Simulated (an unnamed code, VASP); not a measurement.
# Two plane-wave programs on Pb

INCAR

```
SYSTEM = Pb
PREC = Accurate ; ENCUT = 520
EDIFF = 1E-6 ; ISMEAR = -1
SIGMA = 0.1 ; LREAL = .FALSE.
LASPH = .TRUE. ; NELM = 60
ALGO = Normal ; ISIF = 2
LWAVE = .FALSE. ; LCHARG = .TRUE.
GGA = PS ; LELF = .TRUE.
LVHAR = .TRUE. ; NBANDS = 21
```

KPOINTS

```
Automatic mesh
0
G
  12 12 6
  0 0 0
```

File POSCAR:

```
Pb
1.0
    3.5665565564      0.0000000000      0.0000000000
   -1.7832782782      3.0887285818      0.0000000000
    0.0000000000      0.0000000000      5.8495418686
Pb
2
Direct
    0.3333333333      0.6666666667      0.2500000000
    0.6666666667      0.3333333333      0.7500000000
```

Input for the unnamed code:

```yaml
crystal:
  lattice:
    - [3.5665565564, 0.0, 0.0]
    - [-1.7832782782, 3.0887285818, 0.0]
    - [0.0, 0.0, 5.8495418686]
  atoms:
    - { symbol: Pb, position: [0.3333333333, 0.6666666667, 0.25] }
    - { symbol: Pb, position: [0.6666666667, 0.3333333333, 0.75] }
hamiltonian:
  xc: pbesol
  pseudopotentials:
    kind: paw
    paw:
      Pb: "pseudopotentials/Pb.paw"
basis:
  ecutwfc: 420
  fft_grid_basis: typed
kpoints:
  mp_grid: { grid: [12, 12, 6], shift: [0, 0, 0] }
magnetization:
  spin_polarized: false
scf:
  occupations: { method: fermi_dirac, width: 0.1 }
  lower_state_search: "off"
output:
  stress: true
  write_density: true
  write_potential: true
  elf: true
  volumetric_format: npy
```

Alike in both runs: task single point; functional PBEsol; k mesh 12 × 12 × 6; occupations fermi-dirac, width 0.1 eV; no spin polarisation.

|  | VASP | unnamed code |
| --- | --- | --- |
| version | VASP 6.6.1 | unnamed code |
| potentials or method | VASP PAW PBE potentials, release 64 (Pb_d) | plane waves (420 eV) with PAW, scalar-relativistic |
| plane-wave cutoff (eV) | 520 | 420 |
| valence electrons in the cell | 28 | 28 |

VASP gave:

```
pressure (GPa)                                                : -3.1
traceless stress, the component that is largest in VASP (GPa) : 0.19
```

Problem. Estimate the unnamed code's values.

Solution. Pressure (GPa): -3.0; traceless stress, the component that is largest in VASP (GPa): 0.19.

VASP's potentials were made for PBE, not for PBEsol, and the unnamed code warns of the same on its side.

Neither program's run includes spin-orbit coupling.
